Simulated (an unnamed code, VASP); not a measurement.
One calculation of C, two programs

INCAR

```
  PREC = Accurate
  ENCUT = 520
  EDIFF = 1E-6
  ISMEAR = 0
  SIGMA = 0.15
  LREAL = False
  LASPH = True
  NELM = 100
  ALGO = Normal
  ISIF = 2
  LWAVE = False
  LCHARG = True
  GGA = PE
  LELF = True
  LVHAR = True
  NBANDS = 16
```

KPOINTS

```
regular mesh
0
Gamma
  21 21 6
```

Contents of POSCAR:

```
C
1.0
    1.1479639075     -2.1541510529      0.0000000000
    1.1479639075      2.1541510529      0.0000000000
    0.0000000000      0.0000000000      8.7808275126
C
4
Direct
    0.0833329406      0.9166670594      0.7503043452
    0.5833329406      0.4166670594      0.2496956548
    0.9166670594      0.0833329406      0.2496956548
    0.4166670594      0.5833329406      0.7503043452
```

Input for the unnamed code:

```yaml
crystal:
  lattice:
    - [1.1479639075, -2.1541510529, 0.0]
    - [1.1479639075, 2.1541510529, 0.0]
    - [0.0, 0.0, 8.7808275126]
  atoms:
    - { symbol: C, position: [0.0833329406, 0.9166670594, 0.7503043452] }
    - { symbol: C, position: [0.5833329406, 0.4166670594, 0.2496956548] }
    - { symbol: C, position: [0.9166670594, 0.0833329406, 0.2496956548] }
    - { symbol: C, position: [0.4166670594, 0.5833329406, 0.7503043452] }
basis:
  ecutwfc: 520.0
kpoints:
  mp_grid: { grid: [21, 21, 6] }
hamiltonian:
  xc: pbe
  pseudopotentials: { kind: paw, paw: { folder: soft_1 } }
scf:
  occupations: { method: gaussian, width: 0.15 }
output:
  forces: true
  stress: true
  eigenvalues: true
```

Change from the starting cell: volume 10.857 Å^3 an atom, stretch along a over the lengths across it, relative to the relaxed cell 0.9230.

Alike in both runs: task single point; functional PBE; k mesh 21 × 21 × 6; occupations gaussian, width 0.15 eV; no spin polarisation.

```csv
,VASP,unnamed code
version,VASP 6.6.1,unnamed code
potentials or method,"VASP PAW PBE potentials, release 64 (C)","scalar-relativistic, plane waves, PAW"
plane-wave cutoff (eV),520,520
valence electrons in the cell,16,16
```

The unnamed code gave:

* gap on the k mesh at the Fermi level (eV): 0.77
* least direct gap on the mesh (eV): 0.77
* pressure (GPa): 24.1
* traceless stress, the component that is largest in VASP (GPa): 44.32
* rms of the force components (eV/Å): 0.803

Task: Which values does VASP return?

Result: gap on the k mesh at the Fermi level (eV): 0.77; least direct gap on the mesh (eV): 0.77; pressure (GPa): 24.5; traceless stress, the component that is largest in VASP (GPa): 44.63; rms of the force components (eV/Å): 0.810.

Atom by atom the forces differ by 0.007 eV/Å (rms over components).

How long it took:

- unnamed code: 14 s of wall time on 2 threads of an Arm Neoverse V1, started by `dft run input.yaml --threads 2 --pin off --max-ram 4096MiB --backend cpu --events-out ev --progress --plain --runs-dir out`.

Each run was timed once on a host shared with other jobs, which can slow it. A run may also have computed things that aren't shown. The unnamed code was a development build.
